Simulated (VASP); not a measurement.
# Al3B2W in VASP: notebook

Al3B2W is run at these levels: PBE; tasks: single point.

Everything below comes from runs of VASP 6.6.1. Logs are shortened: lines on timing, memory, paths and dates and some standing lists are left out, and cuts for length are marked.

## Step 1: The cell of the first run

The structure is tetragonal, space group I4mm (No. 107). Conventional cell: a = 4.434 Å, b = 4.434 Å, c = 8.180 Å, α = 90.00°, β = 90.00°, γ = 90.00°. Within 2.7 Å of Al (site symmetry 2mm) lie 2 B at 2.04 to 2.05 Å. Al (site symmetry 4mm) has 4 B at 2.22 Å and 8 Al at 3.01 to 3.03 Å and 4 W at 3.14 Å within 3.2 Å. B (site symmetry 2mm) has 4 Al at 2.04 to 2.22 Å and 2 W at 2.22 Å within 2.7 Å. W (site symmetry 4mm) has 4 B at 2.22 Å and 12 Al at 3.02 to 3.14 Å within 3.2 Å.

The cell was generated, and may not be a known phase.

## Step 2: Single point, PBE

INCAR reads:

```
SYSTEM = Al3B2W
ALGO = Normal
EDIFF = 1E-6
ENCUT = 500
GGA = PE
GGA_COMPAT = .FALSE.
ISIF = 2
ISMEAR = 0
LASPH = .TRUE.
LCHARG = .FALSE.
LREAL = .FALSE.
LWAVE = .FALSE.
NBANDS = 24
NELM = 120
PREC = Accurate
SIGMA = 0.2
```

KPOINTS reads:

```
k-points
0
G
  5 5 5
  0 0 0
```

POSCAR reads:

```
Al3B2W
1.0
   -2.2172332538      2.2172332538      4.0901706553
    2.2172332538     -2.2172332538      4.0901706553
    2.2172332538      2.2172332538     -4.0901706553
Al B W
3 2 1
Direct
    0.4099274661      0.9099274661      0.5000000000
    0.9099274661      0.4099274661      0.5000000000
    0.1582516009      0.1582516009      0.0000000000
    0.1599799155      0.6599799155      0.5000000000
    0.6599799155      0.1599799155      0.5000000000
    0.6600918458      0.6600918458      0.0000000000
```

Potentials or basis: VASP PAW PBE potentials, release 64 (Al, B, W_sv).

Run with:

```bash
$ cat potpaw_PBE.64/Al/POTCAR potpaw_PBE.64/B/POTCAR potpaw_PBE.64/W_sv/POTCAR > POTCAR
$ mpirun -np 1 vasp_std > vasp.out
```

OUTCAR:

```text
SYSTEM = Al3B2W
   EDIFF = 1E-6
   ENCUT = 500
   GGA = PE
   ISIF = 2
   ISMEAR = 0
   LASPH = .TRUE.
   LREAL = .FALSE.
   NELM = 120
   PREC = Accurate

 ion  position               nearest neighbor table
   1  0.410  0.910  0.500-   4 2.04   5 2.05   3 3.01   3 3.01   6 3.02   6 3.02   6 3.02   6 3.02
                             3 3.03   3 3.03   2 3.14   2 3.14   2 3.14   2 3.14
   2  0.910  0.410  0.500-   5 2.04   4 2.05   3 3.01   3 3.01   6 3.02   6 3.02   6 3.02   6 3.02
                             3 3.03   3 3.03   1 3.14   1 3.14   1 3.14   1 3.14
   3  0.158  0.158  0.000-   5 2.22   4 2.22   4 2.22   5 2.22   2 3.01   1 3.01   1 3.01   2 3.01
                             1 3.03   2 3.03   1 3.03   2 3.03   6 3.14   6 3.14   6 3.14   6 3.14
   4  0.160  0.660  0.500-   1 2.04   2 2.05   6 2.22   6 2.22   3 2.22   3 2.22
   5  0.660  0.160  0.500-   2 2.04   1 2.05   6 2.22   6 2.22   3 2.22   3 2.22
   6  0.660  0.660  0.000-   4 2.22   5 2.22   5 2.22   4 2.22   1 3.02   2 3.02   1 3.02   2 3.02
                             1 3.02   1 3.02   2 3.02   2 3.02   3 3.14   3 3.14   3 3.14   3 3.14

  LATTYP: Found a body centered tetragonal cell.
 ALAT       =     4.4344665076
 C/A-ratio  =     1.8447182534

  Lattice vectors:

 A1 = (  -2.2172332538,   2.2172332538,   4.0901706553)
 A2 = (   2.2172332538,  -2.2172332538,   4.0901706553)
 A3 = (   2.2172332538,   2.2172332538,  -4.0901706553)

Analysis of symmetry for initial positions (statically):
=====================================================================
 Subroutine PRICEL returns:
 Original cell was already a primitive cell.

 Routine SETGRP: Setting up the symmetry group for a
 body centered tetragonal supercell.

 Subroutine GETGRP returns: Found  8 space group operations
 (whereof  8 operations were pure point group operations)
 out of a pool of 16 trial point group operations.

The static configuration has the point symmetry C_4v.

Analysis of symmetry for dynamics (positions and initial velocities):
=====================================================================
 Subroutine PRICEL returns:
 Original cell was already a primitive cell.

 Routine SETGRP: Setting up the symmetry group for a
 body centered tetragonal supercell.

 Subroutine GETGRP returns: Found  8 space group operations
 (whereof  8 operations were pure point group operations)
 out of a pool of 16 trial point group operations.

The dynamic configuration has the point symmetry C_4v.

 Subroutine INISYM returns: Found  8 space group operations
 (whereof  8 operations are pure point group operations),
[... 94 lines left out ...]
   LASPH  =      T    aspherical Exc in radial PAW
   ENCUT  =  500.0 eV  36.75 Ry    6.06 a.u.   9.40  9.40  9.40*2*pi/ulx,y,z
   NELM   =    120;   NELMIN=  2; NELMDL= -5     # of ELM steps
   EDIFF  = 0.1E-05   stopping-criterion for ELM
   LREAL  =      F    real-space projection
[... 7 lines left out ...]
   TEBEG  =    0.0;   TEEND  =   0.0 temperature during run
   PSTRESS=    0.0 pullay stress
   NELECT =      29.0000    total number of electrons
   NUPDOWN=      -1.0000    fix difference up-down
   EMIN   =  10.00;   EMAX   =-10.00  energy-range for DOS
   EFERMI =   0.00;   METHOD = LEGACY
   ISMEAR =     0;   SIGMA  =   0.20  broadening in eV -4-tet -1-fermi 0-gaus
   EFERMI_NEDOS =   21; number of points for ismear=-14 and -15
   IALGO  =     38    algorithm
   IMIX   =      4    mixing-type and parameters
     AMIX     =   0.40;   BMIX     =  1.00
     AMIX_MAG =   1.60;   BMIX_MAG =  1.00
  volume/ion in A,a.u.               =      13.41        90.46
  Fermi-wavevector in a.u.,A,eV,Ry     =   1.165197  2.201903 18.472419  1.357685
  Thomas-Fermi vector in A             =   2.301726
   LORBIT       =      0    0 simple, 1 ext, 2 COOP (PROOUT), +10 PAW based schemes
   GGA     = PE    functional components
   LHFCALC =     F    Hartree Fock is set to
   AEXX    =    0.0000 exact exchange contribution
   IVDW    =     0    specifies the selected vdW correction
   LEPSILON=     F    determine dielectric tensor
   LRPA    =     F    only Hartree local field effects (RPA)
 non-spin polarized calculation
 Gauss-broadening in eV      SIGMA  =   0.20
  energy-cutoff  :      500.00
  volume of cell :       80.43
 maximum number of plane-waves:      2059
 NGX is ok and might be reduce to    40

 number of electron      29.0000001 magnetization

 Free energy of the ion-electron system (eV)
  ---------------------------------------------------
  ext. energy  EPLUGINS =         0.00000000
  ---------------------------------------------------
  free energy    TOTEN  =       -35.88556123 eV

  energy without entropy =      -35.82211457  energy(sigma->0) =      -35.85383790

 E-fermi :   8.5148     XC(G=0): -11.0880

 val. band max:        8.4748928615   @ k =   0.2000   0.2000  -0.0000
 cond. band min:       8.5501862189   @ k =  -0.2000   0.2000   0.0000
 fundamental gap:      0.0752933574
 Fermi energy:         8.5147674615

 k-point     1 :       0.0000    0.0000    0.0000
  band No.  band energies     occupation
      1     -65.9960      2.00000
      2     -30.2498      2.00000
      3     -30.2498      2.00000
      4     -30.1398      2.00000
      5      -3.8990      2.00000
      6       0.5095      2.00000
[... 475 lines left out ...]
     23      13.6684      0.00000
     24      13.6684      0.00000

------------------------ aborting loop because EDIFF is reached ----------------------------------------

  FORCE on cell =-STRESS in cart. coord.  units (eV):
  Direction    XX          YY          ZZ          XY          YZ          ZX
  --------------------------------------------------------------------------------------
  -------------------------------------------------------------------------------------
  Total       -0.0376881     -0.0376881     -0.0096464      0.0000000      0.0000000      0.0000000
  in kB       -0.7507419     -0.7507419     -0.1921549      0.0000000      0.0000000      0.0000000
  external PRESSURE =      -0.5645463 kB  Pullay stress =       0.0000000 kB

 VOLUME and BASIS-vectors are now :
 -----------------------------------------------------------------------------
  energy-cutoff  :      500.00
  volume of cell :       80.43
      direct lattice vectors                 reciprocal lattice vectors
    -2.217233254  2.217233254  4.090170655     0.000000000  0.225506270  0.122244288
     2.217233254 -2.217233254  4.090170655     0.225506270  0.000000000  0.122244288
     2.217233254  2.217233254 -4.090170655     0.225506270  0.225506270  0.000000000

 POSITION                                       TOTAL-FORCE (eV/Angst)
 -----------------------------------------------------------------------------------
      2.21723      0.00000      3.35335        -0.000000      0.000000     -0.002798
      0.00000      2.21723      3.35335         0.000000     -0.000000     -0.002798
      0.00000      0.00000      1.29455         0.000000      0.000000      0.011244
      2.21723      0.00000      1.30869        -0.000000     -0.000000     -0.003715
      0.00000      2.21723      1.30869         0.000000      0.000000     -0.003715
      0.00000      0.00000      5.39978        -0.000000     -0.000000      0.001783
 -----------------------------------------------------------------------------------
    total drift:                               -0.000000     -0.000000      0.000103

  FREE ENERGIE OF THE ION-ELECTRON SYSTEM (eV)
  ---------------------------------------------------
  free  energy   TOTEN  =       -35.8855612278 eV

  energy  without entropy=      -35.8221145704  energy(sigma->0) =      -35.85383790
```

It took 44 s on 1 thread of Intel Xeon 8481C, shared host; peak memory 0.25 GiB.

What came out:

```
Free energy            : -35.8856 eV
Pressure               : -0.1 GPa
Largest force          : 0.011 eV/Å
Band gap on the k mesh : zero (an odd number of electrons rules out a gap without spin polarisation)
```

Forces on the atoms (eV/Å):
```
Al   0.000  0.000 -0.003
Al   0.000  0.000 -0.003
Al   0.000  0.000  0.011
B    0.000  0.000 -0.004
B    0.000  0.000 -0.004
W    0.000  0.000  0.002
```

Caveat: spin-orbit coupling is left out, which moves the levels of the heavy elements.

## Step 3: Single point, PBE

This run uses another cell than the first one, of 16.73 Å³/atom.

INCAR reads:

```
SYSTEM = Al3B2W
ALGO = Normal
EDIFF = 1E-6
ENCUT = 500
GGA = PE
GGA_COMPAT = .False.
ISIF = 2
ISMEAR = 0
LASPH = .True.
LCHARG = .True.
LELF = .True.
LREAL = .False.
LVHAR = .True.
LWAVE = .False.
NBANDS = 24
NELM = 120
PREC = Accurate
SIGMA = 0.2
```

KPOINTS reads:

```
k-points
0
Gamma
  5 5 5
  0 0 0
```

POSCAR reads:

```
Al3B2W
1.0
   -2.1898450722      2.1898450722      5.2323811805
    2.1898450722     -2.1898450722      5.2323811805
    2.1898450722      2.1898450722     -5.2323811805
Al B W
3 2 1
Direct
    0.7569161308      0.7569161308      0.0000000000
    0.2430838692      0.2430838692      0.0000000000
    0.5000000000      0.5000000000      0.0000000000
    0.5000000000      0.0000000000      0.5000000000
    0.0000000000      0.5000000000      0.5000000000
    0.0000000000      0.0000000000      0.0000000000
```

Potentials or basis: VASP PAW PBE potentials, release 64 (Al, B, W_sv).

Run with:

```bash
$ cat potpaw_PBE.64/Al/POTCAR potpaw_PBE.64/B/POTCAR potpaw_PBE.64/W_sv/POTCAR > POTCAR
$ mpirun -np 1 vasp_std > vasp.out
```

Wall time 79 s (1 thread of Intel Xeon 8481C, shared host); peak memory 0.34 GiB.

Results (log left out):

| Property | Result |
| --- | --- |
| Free energy | -32.4772 eV |
| Pressure | 0.0 GPa |
| Largest force | 0.049 eV/Å |
| Band gap on the k mesh | zero (an odd number of electrons rules out a gap without spin polarisation) |

Forces on the atoms (eV/Å):
```
Al   0.000  0.000  0.049
Al   0.000  0.000 -0.049
Al   0.000  0.000  0.000
B    0.000  0.000  0.000
B    0.000  0.000  0.000
W    0.000  0.000  0.000
```

Stress tensor (GPa, compression positive):
```
-0.20  0.00  0.00
 0.00 -0.20  0.00
 0.00  0.00  0.32
```

Levels at points of the mesh, in eV from the Fermi level:
```
           k point  band 11  band 12  band 13  band 14  band 15  band 16  band 17  band 18
(0.00, 0.00, 0.00)    -1.46    -1.46    -0.83    -0.78    -0.46     0.61     1.35     1.99
```

Caveat: spin-orbit coupling is left out, which moves the levels of the heavy elements.

The gap in the log of VASP goes by the Fermi energy; the results here count the filled bands.